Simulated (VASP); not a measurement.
A run of VASP 6.6.1 is set up as follows.

INCAR

```
ALGO = Normal ; EDIFF = 1E-6
ENCUT = 600 ; GGA = PE
GGA_COMPAT = F ; ISIF = 2
ISMEAR = 0 ; LASPH = T
LCHARG = F ; LREAL = F
LWAVE = F ; NBANDS = 20
NELM = 120 ; PREC = Accurate
SIGMA = 0.2
```

The input KPOINTS:

```
k-points
0
Gamma
  4 4 4
```

The input POSCAR:

```
Be7S
1.0
    5.7831655764      0.0000000000      0.0000000000
    0.0000000000      5.7831655764      0.0000000000
    0.0000000000      0.0000000000      5.7831655764
Be S
7 1
Direct
    0.6758901253      0.0000000000      0.0000000000
    0.3241098747      0.0000000000      0.0000000000
    0.0000000000      0.6758901253      0.0000000000
    0.0000000000      0.3241098747      0.0000000000
    0.0000000000      0.0000000000      0.6758901253
    0.0000000000      0.0000000000      0.3241098747
    0.0000000000      0.0000000000      0.0000000000
    0.5000000000      0.5000000000      0.5000000000
```

Potentials or basis: VASP PAW PBE potentials, release 64 (Be, S).

The run is started by

```bash
$ cat potpaw_PBE.64/Be/POTCAR potpaw_PBE.64/S/POTCAR > POTCAR
$ mpirun -np 1 vasp_std > vasp.out
```

**Question.** Predict the pressure.

**Answer.** 0.2 GPa.

**Question.** Predict the largest force.

**Answer.** 0.017 eV/Å.

**Question.** Predict the band gap on the k mesh.

**Answer.** Zero (bands 10 and 11 overlap by 0.29 eV).

Forces in eV/Å, atoms in the order of the input:
```
Be  -0.017  0.000  0.000
Be   0.017  0.000  0.000
Be   0.000 -0.017  0.000
Be   0.000  0.017  0.000
Be   0.000  0.000 -0.017
Be   0.000  0.000  0.017
Be   0.000  0.000  0.000
S    0.000  0.000  0.000
```

Caveat: semilocal functionals underestimate gaps, and a narrow one can read as zero.

Time and hardware: the PBE single point behind this (8 atoms in its input) took 72 s of wall time on one MPI rank of Intel Xeon 8481C. The host was shared with other jobs, which can slow a run.
